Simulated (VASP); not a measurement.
# Os (R-3m) in VASP: a series of runs

Runs on Os. Level: PBEsol. Tasks: relaxation of cell and atoms, single point.

All numbers are computed with VASP 6.6.1; they aren't measurements. Logs are shortened: lines on timing, memory, paths and dates and some standing lists are left out, and cuts for length are marked.

## (1) The cell of the first run

The structure is trigonal, space group R-3m (No. 166). The conventional cell has a = 3.326 Å, b = 3.326 Å, c = 9.250 Å, α = 90.00°, β = 90.00°, γ = 120.00°. Os (site symmetry 3m) has 6 Os at 2.23 to 2.74 Å within 2.9 Å.

## (2) Relaxation of cell and atoms, PBEsol

INCAR

```
  PREC = Accurate
  ENCUT = 600
  EDIFF = 1E-7
  ISMEAR = 0
  SIGMA = 0.1
  LREAL = False
  LASPH = True
  NELM = 120
  ALGO = Normal
  ISIF = 3
  LWAVE = False
  LCHARG = False
  GGA = PS
  IBRION = 2
  NSW = 90
  EDIFFG = -0.04
  GGA_COMPAT = False
  NELMIN = 4
```

KPOINTS

```
regular mesh
0
Gamma
  6 6 6
```

POSCAR

```
Os
1.0
    1.6627916808      0.9600132245      3.0834478148
   -1.6627916808      0.9600132245      3.0834478148
    0.0000000000     -1.9200264490      3.0834478148
Os
2
Direct
    0.2275400000      0.2275400000      0.2275400000
    0.7724600000      0.7724600000      0.7724600000
```

Potentials or basis: VASP PAW PBE potentials, release 64 (Os).

Started as:

```
$ cat potpaw_PBE.64/Os/POTCAR > POTCAR
$ mpirun -np 1 vasp_std > vasp.out
```

OUTCAR:

```text
PREC = Accurate
   ENCUT = 600
   EDIFF = 1E-7
   ISMEAR = 0
   LREAL = False
   LASPH = True
   NELM = 120
   ISIF = 3
   GGA = PS
   IBRION = 2
   NSW = 90
   EDIFFG = -0.04
   NELMIN = 4

 ion  position               nearest neighbor table
   1  0.228  0.228  0.228-   2 2.23   2 2.23   2 2.23   2 2.74   2 2.74   2 2.74
   2  0.772  0.772  0.772-   1 2.23   1 2.23   1 2.23   1 2.74   1 2.74   1 2.74

  LATTYP: Found a trigonal (rhomboedric) cell.
 ALAT       =     3.6323755301
 COS(alpha) =     0.5808936906

  Lattice vectors:

 A1 = (   1.6627916808,   0.9600132245,   3.0834478148)
 A2 = (  -1.6627916808,   0.9600132245,   3.0834478148)
 A3 = (   0.0000000000,  -1.9200264490,   3.0834478148)

Analysis of symmetry for initial positions (statically):
=====================================================================
 Subroutine PRICEL returns:
 Original cell was already a primitive cell.

 Routine SETGRP: Setting up the symmetry group for a
 trigonal (rhombohedral) supercell.

 Subroutine GETGRP returns: Found 12 space group operations
 (whereof 12 operations were pure point group operations)
 out of a pool of 12 trial point group operations.

The static configuration has the point symmetry D_3d.

Analysis of symmetry for dynamics (positions and initial velocities):
=====================================================================
 Subroutine PRICEL returns:
 Original cell was already a primitive cell.

 Routine SETGRP: Setting up the symmetry group for a
 trigonal (rhombohedral) supercell.

 Subroutine GETGRP returns: Found 12 space group operations
 (whereof 12 operations were pure point group operations)
 out of a pool of 12 trial point group operations.

The dynamic configuration has the point symmetry D_3d.

 Subroutine INISYM returns: Found 12 space group operations
 (whereof 12 operations are pure point group operations),
 and found     1 'primitive' translations

----------------------------------------------------------------------------------------

                                     Primitive cell

  volume of cell :      29.5327

  direct lattice vectors                    reciprocal lattice vectors
     1.662791681  0.960013225  3.083447815     0.300699123  0.173608720  0.108104094
    -1.662791681  0.960013225  3.083447815    -0.300699123  0.173608720  0.108104094
     0.000000000 -1.920026449  3.083447815     0.000000000 -0.347217439  0.108104094

  length of vectors
     3.632375530  3.632375530  3.632375530     0.363657043  0.363657043  0.363657043

  position of ions in fractional coordinates (direct lattice)
     0.227540000  0.227540000  0.227540000
     0.772460000  0.772460000  0.772460000

  ion indices of the primitive-cell ions
   primitive index   ion index
                 1           1
                 2           2

----------------------------------------------------------------------------------------

 KPOINTS: regular mesh

Automatic generation of k-mesh.
 Grid dimensions read from file:
 generate k-points for:    6    6    6

 Generating k-lattice:

  Cartesian coordinates                     Fractional coordinates (reciprocal lattice)
     0.050116520  0.028934787  0.018017349     0.166666667  0.000000000  0.000000000
    -0.050116520  0.028934787  0.018017349     0.000000000  0.166666667  0.000000000
     0.000000000 -0.057869573  0.018017349     0.000000000  0.000000000  0.166666667

  Length of vectors
     0.060609507  0.060609507  0.060609507

  Shift w.r.t. Gamma in fractional coordinates (k-lattice)
     0.000000000  0.000000000  0.000000000

 Subroutine IBZKPT returns following result:
 ===========================================

 Found     32 irreducible k-points:

 Following reciprocal coordinates:
            Coordinates               Weight
  0.000000  0.000000  0.000000      1.000000
  0.166667  0.000000 -0.000000      6.000000
  0.333333  0.000000 -0.000000      6.000000
  0.500000  0.000000 -0.000000      3.000000
  0.166667  0.166667 -0.000000      6.000000
  0.333333  0.166667  0.000000     12.000000
[... 16 lines left out ...]
  0.500000  0.500000  0.166667      6.000000
 -0.333333  0.500000  0.166667     12.000000
 [... further k-points ...]
   k-points           NKPTS =     32   k-points in BZ     NKDIM =     32   number of bands    NBANDS=     12
   number of dos      NEDOS =    301   number of ions     NIONS =      2
   total plane-waves  NPLWV =  27000
   dimension x,y,z NGX =    30 NGY =   30 NGZ =   30
   dimension x,y,z NGXF=    60 NGYF=   60 NGZF=   60
   ions per type =               2
   NGX,Y,Z   is equivalent  to a cutoff of  13.73, 13.73, 13.73 a.u.
   NGXF,Y,Z  is equivalent  to a cutoff of  27.46, 27.46, 27.46 a.u.
 SYSTEM =  unknown system
   PREC   = accura    normal or accurate (medium, high low for compatibility)
   ISTART =      0    job   : 0-new  1-cont  2-samecut
   ICHARG =      2    charge: 1-file 2-atom 10-const
   ISPIN  =      1    spin polarized calculation?
   LNONCOLLINEAR =      F non collinear calculations
   LSORBIT =      F    spin-orbit coupling
   LASPH  =      T    aspherical Exc in radial PAW
   ENCUT  =  600.0 eV  44.10 Ry    6.64 a.u.   7.25  7.25  7.25*2*pi/ulx,y,z
   NELM   =    120;   NELMIN=  4; NELMDL= -5     # of ELM steps
   EDIFF  = 0.1E-06   stopping-criterion for ELM
   LREAL  =      F    real-space projection
   EDIFFG = -.4E-01   stopping-criterion for IOM
   NSW    =     90    number of steps for IOM
   IBRION =      2    ionic relax: 0-MD 1-quasi-New 2-CG
   NFREE  =      1    steps in history (QN), initial steepest desc. (CG)
   ISIF   =      3    stress and relaxation
   ISYM   =      2    0-nonsym 1-usesym 2-fastsym
   POTIM  = 0.5000    time-step for ionic-motion
   TEBEG  =    0.0;   TEEND  =   0.0 temperature during run
   PSTRESS=    0.0 pullay stress
   NELECT =      16.0000    total number of electrons
   NUPDOWN=      -1.0000    fix difference up-down
   EMIN   =  10.00;   EMAX   =-10.00  energy-range for DOS
   EFERMI =   0.00;   METHOD = LEGACY
   ISMEAR =     0;   SIGMA  =   0.10  broadening in eV -4-tet -1-fermi 0-gaus
   EFERMI_NEDOS =   21; number of points for ismear=-14 and -15
   IALGO  =     38    algorithm
   IMIX   =      4    mixing-type and parameters
     AMIX     =   0.40;   BMIX     =  1.00
     AMIX_MAG =   1.60;   BMIX_MAG =  1.00
  volume/ion in A,a.u.               =      14.77        99.65
  Fermi-wavevector in a.u.,A,eV,Ry     =   1.334588  2.522005 24.233676  1.781125
  Thomas-Fermi vector in A             =   2.463358
   LORBIT       =      0    0 simple, 1 ext, 2 COOP (PROOUT), +10 PAW based schemes
   GGA     = PS    functional components
   LHFCALC =     F    Hartree Fock is set to
   AEXX    =    0.0000 exact exchange contribution
   IVDW    =     0    specifies the selected vdW correction
   LEPSILON=     F    determine dielectric tensor
   LRPA    =     F    only Hartree local field effects (RPA)
 conjugate gradient relaxation of ions
 non-spin polarized calculation
 Gauss-broadening in eV      SIGMA  =   0.10
  energy-cutoff  :      600.00
  volume of cell :       29.53
 maximum number of plane-waves:      1011
 NGX is ok and might be reduce to    30

--------------------------------------- Ionic step        1  -------------------------------------------

 number of electron      16.0000000 magnetization

 Free energy of the ion-electron system (eV)
  ---------------------------------------------------
  ext. energy  EPLUGINS =         0.00000000
  ---------------------------------------------------
  free energy    TOTEN  =       -20.23392863 eV

  energy without entropy =      -20.22151181  energy(sigma->0) =      -20.22772022

------------------------ aborting loop because EDIFF is reached ----------------------------------------

  FORCE on cell =-STRESS in cart. coord.  units (eV):
  Direction    XX          YY          ZZ          XY          YZ          ZX
  --------------------------------------------------------------------------------------
  -------------------------------------------------------------------------------------
  Total       13.9466798     13.9466798      9.1388625      0.0000000     -0.0000000      0.0000000
  in kB      756.6211925    756.6211924    495.7923441      0.0000000     -0.0000000      0.0000000
  external PRESSURE =     669.6782430 kB  Pullay stress =       0.0000000 kB

 VOLUME and BASIS-vectors are now :
 -----------------------------------------------------------------------------
  energy-cutoff  :      600.00
  volume of cell :       29.53
      direct lattice vectors                 reciprocal lattice vectors
     1.662791681  0.960013225  3.083447815     0.300699123  0.173608720  0.108104094
    -1.662791681  0.960013225  3.083447815    -0.300699123  0.173608720  0.108104094
     0.000000000 -1.920026449  3.083447815     0.000000000 -0.347217439  0.108104094
[... 1176 lines left out ...]
 k-point    24 :      -0.3333    0.5000    0.1667
  band No.  band energies     occupation
      1       2.6201      2.00000
      2       2.7726      2.00000
      3       4.5663      2.00000
      4       4.8008      2.00000
      5       6.7293      2.00000
      6       7.1579      2.00000
      7       8.9183      2.00000
      8       9.9196      2.00000
      9      10.7256      0.00000
     10      11.6320      0.00000
     11      14.7377      0.00000
     12      15.2796      0.00000

 [... further k-points ...]

[... ionic steps 4 to 28 ...]

--------------------------------------- Ionic step       29  -------------------------------------------

 number of electron      16.0000001 magnetization

------------------------ aborting loop because EDIFF is reached ----------------------------------------

  FORCE on cell =-STRESS in cart. coord.  units (eV):
  Direction    XX          YY          ZZ          XY          YZ          ZX
  --------------------------------------------------------------------------------------
  -------------------------------------------------------------------------------------
  Total        0.0897947      0.0897947      0.0254347     -0.0000000      0.0000000      0.0000000
  in kB        5.0184142      5.0184142      1.4214856     -0.0000000      0.0000000      0.0000000
  external PRESSURE =       3.8194380 kB  Pullay stress =       0.0000000 kB

 VOLUME and BASIS-vectors are now :
 -----------------------------------------------------------------------------
  energy-cutoff  :      600.00
  volume of cell :       28.67
      direct lattice vectors                 reciprocal lattice vectors
     2.163453902  1.249070693  1.768108987     0.231111927  0.133432533  0.188525332
    -2.163453902  1.249070693  1.768108987    -0.231111927  0.133432533  0.188525332
    -0.000000000 -2.498141385  1.768108987     0.000000000 -0.266865066  0.188525332
[... 37 lines left out ...]
 POSITION                                       TOTAL-FORCE (eV/Angst)
 -----------------------------------------------------------------------------------
     -0.00000      0.00000      1.32863         0.000000     -0.000000     -0.033830
     -0.00000      0.00000      3.97976        -0.000000      0.000000      0.033830
 -----------------------------------------------------------------------------------
    total drift:                               -0.000000      0.000000     -0.000000

  FREE ENERGIE OF THE ION-ELECTRON SYSTEM (eV)
  ---------------------------------------------------
  free  energy   TOTEN  =       -22.6738886824 eV

  energy  without entropy=      -22.6678171797  energy(sigma->0) =      -22.67085293

--------------------------------------- Ionic step       31  -------------------------------------------

 number of electron      16.0000001 magnetization

 Free energy of the ion-electron system (eV)
  ---------------------------------------------------
  ext. energy  EPLUGINS =         0.00000000
  ---------------------------------------------------
  free energy    TOTEN  =       -22.67396330 eV

  energy without entropy =      -22.66789052  energy(sigma->0) =      -22.67092691

 E-fermi :   9.2174     XC(G=0): -13.9981

 val. band max:        9.1939225655   @ k =   0.5000   0.5000   0.1667
 cond. band min:       9.3995955872   @ k =   0.1667   0.0000  -0.0000
 fundamental gap:      0.2056730217
 Fermi energy:         9.2173595776

 k-point     1 :       0.0000    0.0000    0.0000
  band No.  band energies     occupation
      1      -1.8365      2.00000
      2       1.7571      2.00000
      3       1.7571      2.00000
      4       5.7959      2.00000
      5       5.7959      2.00000
      6       5.8113      2.00000
      7       9.1185      1.83805
      8       9.1185      1.83805
      9      11.6457      0.00000
     10      11.6626      0.00000
     11      11.6626      0.00000
     12      17.1043      0.00000
[... 367 lines left out ...]
 POSITION                                       TOTAL-FORCE (eV/Angst)
 -----------------------------------------------------------------------------------
     -0.00000      0.00000      1.32740         0.000000     -0.000000     -0.019608
     -0.00000      0.00000      3.97870        -0.000000      0.000000      0.019608
 -----------------------------------------------------------------------------------
    total drift:                                0.000000      0.000000     -0.000000

  FREE ENERGIE OF THE ION-ELECTRON SYSTEM (eV)
  ---------------------------------------------------
  free  energy   TOTEN  =       -22.6739633031 eV

  energy  without entropy=      -22.6678905186  energy(sigma->0) =      -22.67092691

 reached required accuracy - stopping structural energy minimisation
```

It took 5.6 min on 1 thread of Intel Xeon (Emerald Rapids), shared host; peak memory 0.19 GiB.

Results:

```
Free energy                           : -22.6740 eV
Relaxed volume                        : 14.35 Å³/atom
Relaxed cell                          : a = 3.062 Å, b = 3.062 Å, c = 3.062 Å, α = 89.97°, β = 89.97°, γ = 89.97°
Space group after relaxing (to 0.1 Å) : Im-3m (No. 229)
Pressure after relaxing               : -0.1 GPa
Largest force after relaxing          : 0.020 eV/Å
Band gap on the k mesh                : zero (bands 8 and 9 overlap by 1.81 eV)
```

Forces in eV/Å, atoms in the order of the input:
```
Os   0.000  0.000 -0.020
Os   0.000  0.000  0.020
```

Final structure:
```xyz
2
Lattice="2.1644 1.2496 1.7687 -2.1644 1.2496 1.7687 0.0000 -2.4992 1.7687" Properties=species:S:1:pos:R:3 pbc="T T T"
Os    0.0000    0.0000    1.3274
Os    0.0000    0.0000    3.9787
```

Levels at points of the mesh, in eV from the Fermi level:
| k point | band 5 | band 6 | band 7 | band 8 | band 9 | band 10 | band 11 | band 12 |
| --- | --- | --- | --- | --- | --- | --- | --- | --- |
| (0.00, 0.00, 0.00) | -3.42 | -3.41 | -0.10 | -0.10 | 2.43 | 2.45 | 2.45 | 7.89 |
| (0.50, 0.00, 0.00) | -2.56 | -2.56 | -2.56 | -2.56 | -0.94 | -0.92 | 1.23 | 1.24 |
| (0.50, 0.50, 0.00) | -0.26 | -0.25 | -0.24 | -0.23 | 0.55 | 0.56 | 3.28 | 3.29 |
| (0.50, 0.50, 0.50) | -4.75 | -4.75 | 0.68 | 0.68 | 0.68 | 0.68 | 5.80 | 5.80 |

Caveat: the k points lie up to 0.34 Å⁻¹ apart in the final cell, too coarse for converged energies and pressures of a metal; a cell axis changed by over 15 % at a fixed basis, so the end point is rough; the PAW data sets were made with another functional, which shifts forces and pressure a little; spin-orbit coupling is left out, which moves the levels of the heavy elements.

## (3) Single point, PBEsol

INCAR

```
PREC     = Accurate       # precision mode
ENCUT    = 600            # plane-wave cutoff, eV
EDIFF    = 1E-6           # SCF threshold, eV
ISMEAR   = 0              # smearing method
SIGMA    = 0.1            # smearing width, eV
LREAL    = False          # projectors in reciprocal space
LASPH    = True           # aspherical terms in the spheres
NELM     = 120            # most SCF steps
ALGO     = Normal         # electronic algorithm
ISIF     = 2              # what is computed and relaxed
LWAVE    = False          # write WAVECAR
LCHARG   = False          # write CHGCAR
GGA      = PS             # functional
NBANDS   = 15             # bands
GGA_COMPAT= False
```

KPOINTS

```
Automatic mesh
0
Gamma
  6 6 6
```

POSCAR is that of step 2.

Potentials or basis: VASP PAW PBE potentials, release 64 (Os).

Started as:

```
$ cat potpaw_PBE.64/Os/POTCAR > POTCAR
$ mpirun -np 1 vasp_std > vasp.out
```

It took 13 s on 1 thread of Intel Xeon (Emerald Rapids), shared host; peak memory 0.17 GiB.

It converged, with:

- Free energy: -20.2339 eV
- Pressure: 67.0 GPa
- Largest force: 3.926 eV/Å
- Band gap on the k mesh: zero (bands 8 and 9 overlap by 3.53 eV)

Forces in eV/Å, atoms in the order of the input:
```
Os   0.000  0.000  3.926
Os   0.000  0.000 -3.926
```

Stress tensor (GPa, compression positive):
```
75.66  0.00  0.00
 0.00 75.66  0.00
 0.00  0.00 49.58
```

Levels at points of the mesh, in eV from the Fermi level:
| k point | band 6 | band 7 | band 8 | band 9 | band 10 | band 11 |
| --- | --- | --- | --- | --- | --- | --- |
| (0.00, 0.00, 0.00) | -6.57 | 0.24 | 2.70 | 2.70 | 5.08 | 5.08 |
| (0.50, 0.00, 0.00) | -3.58 | -2.94 | -1.79 | 0.93 | 0.95 | 1.28 |
| (0.50, 0.50, 0.00) | -1.68 | -1.53 | -1.01 | -0.83 | 1.52 | 4.78 |
| (0.50, 0.50, 0.50) | -4.83 | -2.42 | -0.23 | -0.23 | 0.53 | 0.53 |

Caveat: the k points lie up to 0.38 Å⁻¹ apart, too coarse for converged energies and pressures of a metal; the PAW data sets were made with another functional, which shifts forces and pressure a little; spin-orbit coupling is left out, which moves the levels of the heavy elements.

The gap in the log of VASP goes by the Fermi energy; the results here count the filled bands.